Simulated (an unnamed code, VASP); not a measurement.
## SnSe2: VASP beside the unnamed code

```
CELL_PARAMETERS angstrom
3.87167 0.00000 0.00000
-1.93584 3.35297 0.00000
0.00000 0.00000 7.24995
ATOMIC_POSITIONS crystal
Sn 0.00000 0.00000 0.00000
Se 0.66667 0.33333 0.78002
Se 0.33333 0.66667 0.21998
```

Change from the starting cell: strain along c alone, the other axes held, atoms relaxed: +4.0 %.

Alike in both runs: functional PBE; k mesh 12 × 12 × 4; occupations gaussian, width 0.02 eV; no spin polarisation.

The unnamed code relaxed the structure, and its values are those at the end. VASP's run is a single point on that final structure, the one shown.

```csv
,VASP,unnamed code
version,VASP 6.6.1,unnamed code
potentials or method,"VASP PAW PBE potentials, release 64 (Sn_d, Se)","scalar-relativistic, plane waves, PAW"
plane-wave cutoff (eV),520,420
valence electrons in the cell,26,46
```

```csv
,VASP,unnamed code,unnamed code less VASP
gap on the k mesh at the Fermi level (eV),0.72,0.72,+0.003
least direct gap on the mesh (eV),1.07,1.07,+0.003
pressure (GPa),0.0,0.0,-0.05
rms of the force components (eV/Å),0.006,0.000,-0.0056
```

VASP's potentials hold 26 valence electrons a cell and the unnamed code's 46, so a difference there can come from the potentials and not from the codes. The unnamed code's warnings: stress scf threshold loose.

Time and hardware:

|  | VASP | unnamed code |
| --- | --- | --- |
| wall time | not given | 29 s |
| run on | 1 core | 1 thread |
| processor | Intel Xeon 8259CL | Intel Xeon Platinum 8488C (Sapphire Rapids) |
| launch command | `mpirun -np 1 vasp_std > vasp.out` | `dft run input.yaml --threads 1 --pin off --max-ram 2560MiB --backend cpu --events-out ev --progress --plain --runs-dir out` |

Each time is that of a single run on a shared host, so it is rough. The unnamed code's time covers its whole relaxation, of 4 steps. The unnamed code was a development build.
